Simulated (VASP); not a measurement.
# TePdS in VASP: settings compared, part 2 of 2

VASP 6.6.1.

### Step 4. Single point, r2SCAN

This run uses another cell than the first one.

Input file POSCAR:

```
TePdS
1.0
    3.7621815167      0.0000000000      0.0000000000
   -1.8810907584      3.2581447671      0.0000000000
    0.0000000000      0.0000000000     30.1798613056
Pd S Te
1 1 1
Direct
    0.0000000000      0.0000000000      0.3011075238
    0.3333333333      0.6666666667      0.3405469110
    0.6666666667      0.3333333333      0.2529818834
```

Input file INCAR.step1:

```
SYSTEM = TePdS
ALGO     = Normal         ! electronic algorithm
DIPOL    = 0.5 0.5 0.298
EDIFF    = 1E-4           ! SCF threshold, eV
ENCUT    = 520            ! plane-wave cutoff, eV
GGA      = PE             ! functional
IDIPOL   = 3            
ISMEAR   = 0              ! smearing method
LASPH    = .True.         ! aspherical terms in the spheres
LCHARG   = .False.        ! write CHGCAR
LDIPOL   = .True.       
LREAL    = .False.        ! projectors in reciprocal space
LWAVE    = .True.         ! write WAVECAR
NBANDS   = 18             ! bands
NELM     = 60             ! most SCF steps
PREC     = Accurate       ! precision mode
SIGMA    = 0.01           ! smearing width, eV
```

Input file INCAR.step2:

```
SYSTEM = TePdS
ALGO     = Normal         ! electronic algorithm
DIPOL    = 0.5 0.5 0.298
EDIFF    = 1E-6           ! SCF threshold, eV
ENCUT    = 520            ! plane-wave cutoff, eV
IDIPOL   = 3            
ISIF     = 2              ! what is computed and relaxed
ISMEAR   = 0              ! smearing method
ISTART   = 1            
LASPH    = .True.         ! aspherical terms in the spheres
LCHARG   = .True.         ! write CHGCAR
LDIPOL   = .True.       
LELF     = .True.         ! ELF
LMIXTAU  = .True.       
LREAL    = .False.        ! projectors in reciprocal space
LVACPOTAV= .True.       
LVHAR    = .True.       
LWAVE    = .False.        ! write WAVECAR
METAGGA  = R2SCAN         ! meta-GGA
NBANDS   = 18             ! bands
NELM     = 60             ! most SCF steps
PREC     = Accurate       ! precision mode
SIGMA    = 0.01           ! smearing width, eV
```

Input file KPOINTS:

```
k-points
0
Gamma
  12 12 1
  0 0 0
```

Potentials or basis: VASP PAW PBE potentials, release 64 (Pd, S, Te).

Started as:

```sh
$ cat potpaw_PBE.64/Pd/POTCAR potpaw_PBE.64/S/POTCAR potpaw_PBE.64/Te/POTCAR > POTCAR
$ cp INCAR.step1 INCAR
$ mpirun -np 1 vasp_std > vasp.out
$ cp INCAR.step2 INCAR
$ mpirun -np 1 vasp_std > vasp.out
```

OUTCAR:

```text
SYSTEM = TePdS
   EDIFF = 1E-6
   ENCUT = 520
   ISIF = 2
   ISMEAR = 0
   ISTART = 1
   LASPH = .True.
   LREAL = .False.
   METAGGA = R2SCAN
   NELM = 60
   PREC = Accurate

 ion  position               nearest neighbor table
   1  0.000  0.000  0.301-   2 2.48   2 2.48   2 2.48   3 2.61   3 2.61   3 2.61
   2  0.333  0.667  0.341-   1 2.48   1 2.48   1 2.48
   3  0.667  0.333  0.253-   1 2.61   1 2.61   1 2.61

  LATTYP: Found a hexagonal cell.
 ALAT       =     3.7621815167
 C/A-ratio  =     8.0219046241

  Lattice vectors:

 A1 = (   3.7621815167,   0.0000000000,   0.0000000000)
 A2 = (  -1.8810907584,   3.2581447671,   0.0000000000)
 A3 = (   0.0000000000,   0.0000000000,  30.1798613056)

Analysis of symmetry for initial positions (statically):
=====================================================================
 Subroutine PRICEL returns:
 Original cell was already a primitive cell.

 Routine SETGRP: Setting up the symmetry group for a
 hexagonal supercell.

 Subroutine GETGRP returns: Found  6 space group operations
 (whereof  6 operations were pure point group operations)
[... 164 lines left out ...]

 val. band max:       -3.4711632212   @ k =   0.0000   0.0000   0.0000
 cond. band min:      -2.9745948454   @ k =   0.3333   0.3333   0.0000
 fundamental gap:      0.4965683757
 Fermi energy:        -3.3829907202

 k-point     1 :       0.0000    0.0000    0.0000
  band No.  band energies     occupation
      1     -17.1483      2.00000
      2     -15.3254      2.00000
      3      -8.6693      2.00000
      4      -8.6693      2.00000
      5      -8.6112      2.00000
      6      -6.9062      2.00000
[... 376 lines left out ...]
      5      -8.2430      2.00000
      6      -7.3243      2.00000
[... 10 lines left out ...]
     17       5.6557      0.00000
     18       5.9382      0.00000

------------------------ aborting loop because EDIFF is reached ----------------------------------------

  FORCE on cell =-STRESS in cart. coord.  units (eV):
  Direction    XX          YY          ZZ          XY          YZ          ZX
  --------------------------------------------------------------------------------------
  -------------------------------------------------------------------------------------
  Total       -0.0450086     -0.0450086     -0.0365868      0.0000000     -0.0000000      0.0000000
  in kB       -0.1949301     -0.1949301     -0.1584558      0.0000000     -0.0000000      0.0000000
  external PRESSURE =      -0.1827720 kB  Pullay stress =       0.0000000 kB

 VOLUME and BASIS-vectors are now :
 -----------------------------------------------------------------------------
  energy-cutoff  :      520.00
  volume of cell :      369.94
      direct lattice vectors                 reciprocal lattice vectors
     3.762181517  0.000000000  0.000000000     0.265803230  0.153461567  0.000000000
    -1.881090758  3.258144767  0.000000000     0.000000000  0.306923133  0.000000000
     0.000000000  0.000000000 30.179861306     0.000000000  0.000000000  0.033134678

 POSITION                                       TOTAL-FORCE (eV/Angst)
 -----------------------------------------------------------------------------------
      0.00000      0.00000      9.08738        -0.000000      0.000000      0.009878
     -0.00000      2.17210     10.27766        -0.000000      0.000000     -0.012654
      1.88109      1.08605      7.63496         0.000000     -0.000000      0.002775
 -----------------------------------------------------------------------------------
    total drift:                               -0.000002      0.000000      0.000069

  FREE ENERGIE OF THE ION-ELECTRON SYSTEM (eV)
  ---------------------------------------------------
  free  energy   TOTEN  =       -56.8847050846 eV

  energy  without entropy=      -56.8847050846  energy(sigma->0) =      -56.88470508

 vacuum level on the upper side and lower side of the slab         2.931         1.364
```

Wall time 9.1 min (1 thread of Intel Xeon 6975P-C (Granite Rapids), shared host); peak memory 0.55 GiB.

What came out:

* Free energy: -56.8847 eV
* Largest force: 0.013 eV/Å
* Band gap on the k mesh: 0.50 eV (least direct gap 1.12 eV)

Forces in eV/Å, atoms in the order of the input:
```
Pd   0.000  0.000  0.010
S    0.000  0.000 -0.013
Te   0.000  0.000  0.003
```

Caveat: the PAW data sets were made with another functional, which shifts forces and pressure a little; spin-orbit coupling is left out, which moves the levels of the heavy elements.

### Step 5. Single point, HSE06

This run uses another cell than the first one.

Input file POSCAR:

```
TePdS
1.0
    3.7486444169      0.0000000000      0.0000000000
   -1.8743222085      3.2464212948      0.0000000000
    0.0000000000      0.0000000000     30.1798613056
Pd S Te
1 1 1
Direct
    0.0000000000      0.0000000000      0.3011238712
    0.3333333333      0.6666666667      0.3397945498
    0.6666666667      0.3333333333      0.2537178972
```

Input file INCAR.step1:

```
SYSTEM = TePdS
PREC = Accurate
ENCUT = 520
EDIFF = 1E-5
ISMEAR = -1
SIGMA = 0.02
LREAL = .FALSE.
LASPH = .TRUE.
NELM = 60
ALGO = Normal
ISIF = 2
LWAVE = .TRUE.
LCHARG = .FALSE.
LDIPOL = .TRUE.
IDIPOL = 3
DIPOL = 0.5 0.5 0.298
NBANDS = 18
GGA = PE
```

Input file INCAR.step2:

```
SYSTEM = TePdS
PREC = Accurate
ENCUT = 520
EDIFF = 1E-6
ISMEAR = -1
SIGMA = 0.02
LREAL = .FALSE.
LASPH = .TRUE.
NELM = 60
ALGO = Normal
ISIF = 2
LWAVE = .FALSE.
LCHARG = .FALSE.
LDIPOL = .TRUE.
IDIPOL = 3
DIPOL = 0.5 0.5 0.298
GGA = PE
LHFCALC = .TRUE.
HFSCREEN = 0.2079
PRECFOCK = Normal
NBANDS = 18
ISTART = 1
```

Input file KPOINTS:

```
regular mesh
0
G
  6 6 1
  0 0 0
```

Potentials or basis: VASP PAW PBE potentials, release 64 (Pd, S, Te).

Started as:

```sh
$ cat potpaw_PBE.64/Pd/POTCAR potpaw_PBE.64/S/POTCAR potpaw_PBE.64/Te/POTCAR > POTCAR
$ cp INCAR.step1 INCAR
$ mpirun -np 1 vasp_std > vasp.out
$ cp INCAR.step2 INCAR
$ mpirun -np 1 vasp_std > vasp.out
```

OUTCAR:

```text
SYSTEM = TePdS
   PREC = Accurate
   ENCUT = 520
   EDIFF = 1E-6
   ISMEAR = -1
   LREAL = .FALSE.
   LASPH = .TRUE.
   NELM = 60
   ISIF = 2
   GGA = PE
   LHFCALC = .TRUE.
   HFSCREEN = 0.2079
   PRECFOCK = Normal
   ISTART = 1

 ion  position               nearest neighbor table
   1  0.000  0.000  0.301-   2 2.46   2 2.46   2 2.46   3 2.59   3 2.59   3 2.59
   2  0.333  0.667  0.340-   1 2.46   1 2.46   1 2.46
   3  0.667  0.333  0.254-   1 2.59   1 2.59   1 2.59

  LATTYP: Found a hexagonal cell.
 ALAT       =     3.7486444169
 C/A-ratio  =     8.0508733156

  Lattice vectors:

 A1 = (   3.7486444169,   0.0000000000,   0.0000000000)
 A2 = (  -1.8743222085,   3.2464212948,   0.0000000000)
 A3 = (   0.0000000000,   0.0000000000,  30.1798613056)

Analysis of symmetry for initial positions (statically):
=====================================================================
 Subroutine PRICEL returns:
 Original cell was already a primitive cell.

 Routine SETGRP: Setting up the symmetry group for a
 hexagonal supercell.

 Subroutine GETGRP returns: Found  6 space group operations
 (whereof  6 operations were pure point group operations)
 out of a pool of 24 trial point group operations.

The static configuration has the point symmetry C_3v.

Analysis of symmetry for dynamics (positions and initial velocities):
=====================================================================
 Subroutine PRICEL returns:
 Original cell was already a primitive cell.

 Routine SETGRP: Setting up the symmetry group for a
 hexagonal supercell.

 Subroutine GETGRP returns: Found  6 space group operations
 (whereof  6 operations were pure point group operations)
 out of a pool of 24 trial point group operations.

The dynamic configuration has the point symmetry C_3v.

 Subroutine INISYM returns: Found  6 space group operations
 (whereof  6 operations are pure point group operations),
 and found     1 'primitive' translations

----------------------------------------------------------------------------------------

                                     Primitive cell

  volume of cell :     367.2792

  direct lattice vectors                    reciprocal lattice vectors
     3.748644417  0.000000000  0.000000000     0.266763099  0.154015747  0.000000000
    -1.874322208  3.246421295  0.000000000     0.000000000  0.308031494  0.000000000
     0.000000000  0.000000000 30.179861306     0.000000000  0.000000000  0.033134678

  length of vectors
     3.748644417  3.748644417 30.179861306     0.308031494  0.308031494  0.033134678

  position of ions in fractional coordinates (direct lattice)
     0.000000000  0.000000000  0.301123871
     0.333333333  0.666666667  0.339794550
     0.666666667  0.333333333  0.253717897

  ion indices of the primitive-cell ions
   primitive index   ion index
                 1           1
                 2           2
                 3           3

[... 35 lines left out ...]
   k-points           NKPTS =      7   k-points in BZ     NKDIM =     36   number of bands    NBANDS=     18
   number of dos      NEDOS =    301   number of ions     NIONS =      3
   total plane-waves  NPLWV = 175616
   dimension x,y,z NGX =    28 NGY =   28 NGZ =  224
   dimension x,y,z NGXF=    56 NGYF=   56 NGZF=  448
   ions per type =               1   1   1
   NGX,Y,Z   is equivalent  to a cutoff of  12.42, 12.42, 12.34 a.u.
   NGXF,Y,Z  is equivalent  to a cutoff of  24.84, 24.84, 24.68 a.u.
 SYSTEM =  TePdS
   PREC   = accura    normal or accurate (medium, high low for compatibility)
   ISTART =      1    job   : 0-new  1-cont  2-samecut
   ICHARG =      0    charge: 1-file 2-atom 10-const
   ISPIN  =      1    spin polarized calculation?
   LNONCOLLINEAR =      F non collinear calculations
   LSORBIT =      F    spin-orbit coupling
   LASPH  =      T    aspherical Exc in radial PAW
   ENCUT  =  520.0 eV  38.22 Ry    6.18 a.u.   6.97  6.97 56.11*2*pi/ulx,y,z
   NELM   =     60;   NELMIN=  2; NELMDL=  0     # of ELM steps
   EDIFF  = 0.1E-05   stopping-criterion for ELM
   LREAL  =      F    real-space projection
   EDIFFG = 0.1E-04   stopping-criterion for IOM
   NSW    =      0    number of steps for IOM
   IBRION =     -1    ionic relax: 0-MD 1-quasi-New 2-CG
   NFREE  =      0    steps in history (QN), initial steepest desc. (CG)
   ISIF   =      2    stress and relaxation
   ISYM   =      3    0-nonsym 1-usesym 2-fastsym
   POTIM  = 0.5000    time-step for ionic-motion
   TEBEG  =    0.0;   TEEND  =   0.0 temperature during run
   PSTRESS=    0.0 pullay stress
   NELECT =      22.0000    total number of electrons
   NUPDOWN=      -1.0000    fix difference up-down
   EMIN   =  10.00;   EMAX   =-10.00  energy-range for DOS
   EFERMI =   0.00;   METHOD = LEGACY
   ISMEAR =    -1;   SIGMA  =   0.02  broadening in eV -4-tet -1-fermi 0-gaus
   EFERMI_NEDOS =   21; number of points for ismear=-14 and -15
   IALGO  =     38    algorithm
   IMIX   =      1    mixing-type and parameters
     AMIX     =   0.40;   BMIX     =  1.00
     AMIX_MAG =   1.60;   BMIX_MAG =  1.00
  volume/ion in A,a.u.               =     122.43       826.17
  Fermi-wavevector in a.u.,A,eV,Ry     =   0.640546  1.210456  5.582458  0.410299
  Thomas-Fermi vector in A             =   1.706589
   LORBIT       =      0    0 simple, 1 ext, 2 COOP (PROOUT), +10 PAW based schemes
   GGA     = PE    functional components
   LHFCALC =     T    Hartree Fock is set to
   PRECFOCK=normal    Normal, Fast or Accurate (Low or Medium for compatibility)
   ENCUT4O =  -1.0   cutoff for four orbital integrals eV
   NKREDX  =     1    reduce k-point grid by
   NKREDY  =     1    reduce k-point grid by
   NKREDZ  =     1    reduce k-point grid by
   AEXX    =    0.2500 exact exchange contribution
   HFSCREEN=    0.2079 screening length (either q_TF or 0.3 A-1)
   HFSCREENC=   0.2079 screening length for correlation (either q_TF or 0.3 A-1)
   ENCUTFOCK=  -1.0 apply spherical cutoff to Coloumb kernel
   IVDW    =     0    specifies the selected vdW correction
   LEPSILON=     F    determine dielectric tensor
   LRPA    =     F    only Hartree local field effects (RPA)
 non-spin polarized calculation
  energy-cutoff  :      520.00
  volume of cell :      367.28
 maximum number of plane-waves:      9926
 NGX is ok and might be reduce to    28
  NGX = 24; NGY = 24; NGZ =180

 number of electron      22.0000001 magnetization

 dipolmoment           0.000000      0.000000      0.101745 electrons x Angstroem

 Free energy of the ion-electron system (eV)
  ---------------------------------------------------
  ext. energy  EPLUGINS =         0.00000000
  ---------------------------------------------------
  free energy    TOTEN  =       -15.72754366 eV

  energy without entropy =      -15.72754366  energy(sigma->0) =      -15.72754366

 E-fermi :  -3.2048     XC(G=0):  -1.9687

 val. band max:       -3.6232882378   @ k =   0.0000   0.0000   0.0000
 cond. band min:      -2.7893795399   @ k =   0.3333   0.3333   0.0000
 fundamental gap:      0.8339086980
 Fermi energy:        -3.2047812750

 k-point     1 :       0.0000    0.0000    0.0000
  band No.  band energies     occupation
      1     -18.3179      2.00000
      2     -16.2365      2.00000
      3      -9.5648      2.00000
      4      -9.5275      2.00000
      5      -9.5275      2.00000
      6      -7.9610      2.00000
[... 124 lines left out ...]
      5      -8.9957      2.00000
      6      -8.0843      2.00000
[... 10 lines left out ...]
     17       5.6422      0.00000
     18       6.0166      0.00000

------------------------ aborting loop because EDIFF is reached ----------------------------------------

 vacuum level on the upper side and lower side of the slab       (xc-potential included)         0.619        -0.954

  FORCE on cell =-STRESS in cart. coord.  units (eV):
  Direction    XX          YY          ZZ          XY          YZ          ZX
  --------------------------------------------------------------------------------------
  -------------------------------------------------------------------------------------
  Total       -0.1364846     -0.1364846     -0.0972305      0.0000000      0.0000000     -0.0000000
  in kB       -0.5953850     -0.5953850     -0.4241471      0.0000000      0.0000000     -0.0000000
  external PRESSURE =      -0.5383057 kB  Pullay stress =       0.0000000 kB

 VOLUME and BASIS-vectors are now :
 -----------------------------------------------------------------------------
  energy-cutoff  :      520.00
  volume of cell :      367.28
      direct lattice vectors                 reciprocal lattice vectors
     3.748644417  0.000000000  0.000000000     0.266763099  0.154015747  0.000000000
    -1.874322208  3.246421295  0.000000000     0.000000000  0.308031494  0.000000000
     0.000000000  0.000000000 30.179861306     0.000000000  0.000000000  0.033134678

 POSITION                                       TOTAL-FORCE (eV/Angst)
 -----------------------------------------------------------------------------------
      0.00000      0.00000      9.08788         0.000000      0.000000      0.002304
     -0.00000      2.16428     10.25495        -0.000000      0.000000     -0.032856
      1.87432      1.08214      7.65717        -0.000000     -0.000000      0.030552
 -----------------------------------------------------------------------------------
    total drift:                               -0.000000     -0.000000      0.000303

  FREE ENERGIE OF THE ION-ELECTRON SYSTEM (eV)
  ---------------------------------------------------
  free  energy   TOTEN  =       -15.7275436586 eV

  energy  without entropy=      -15.7275436585  energy(sigma->0) =      -15.72754366

 vacuum level on the upper side and lower side of the slab         2.795         1.193
```

Wall time 1.7 h (1 thread of AMD EPYC 7R43 (Zen 3), shared host); peak memory 0.62 GiB.

What came out:

| Quantity | Value |
| --- | --- |
| Free energy | -15.7275 eV |
| Largest force | 0.033 eV/Å |
| Band gap on the k mesh | 0.83 eV (least direct gap 1.58 eV) |

Forces in eV/Å, atoms in the order of the input:
```
Pd   0.000  0.000  0.002
S    0.000  0.000 -0.033
Te   0.000  0.000  0.031
```

Caveat: the PAW data sets were made with another functional, which shifts forces and pressure a little; spin-orbit coupling is left out, which moves the levels of the heavy elements.

### Step 6. The runs side by side

```tsv
level	cell	k mesh	smearing	grid for exact exchange (PRECFOCK)	share of exact exchange	screening parameter	gap on the mesh (eV)	largest force (eV/Å)
PBE	a = 3.800, b = 3.800, c = 30.180 Å, angles 90.0, 90.0, 120.0°, 3 atoms, atomic positions A	12 × 12 × 1	fermi-dirac 0.02 eV	-	-	-	0.44	0.02
r2SCAN	a = 3.762, b = 3.762, c = 30.180 Å, angles 90.0, 90.0, 120.0°, 3 atoms, atomic positions B	12 × 12 × 1	fermi-dirac 0.02 eV	-	-	-	0.50	0.01
r2SCAN	a = 3.762, b = 3.762, c = 30.180 Å, angles 90.0, 90.0, 120.0°, 3 atoms, atomic positions B	12 × 12 × 1	gaussian 0.01 eV	-	-	-	0.50	0.01
HSE06	a = 3.749, b = 3.749, c = 30.180 Å, angles 90.0, 90.0, 120.0°, 3 atoms, atomic positions C	6 × 6 × 1	fermi-dirac 0.02 eV	Normal	0.25	0.2079 1/Å	0.83	0.03
```

Alike in all rows: task single point; potentials or basis VASP PAW PBE potentials, release 64 (Pd, S, Te); no spin polarisation; cutoff (eV) 520.

Caveats: spin-orbit coupling is left out, which moves the levels of the heavy elements; the PAW data sets were made with another functional, which shifts forces and pressure a little (at least some runs).

Absolute energies hang on the potentials; compare differences alone.
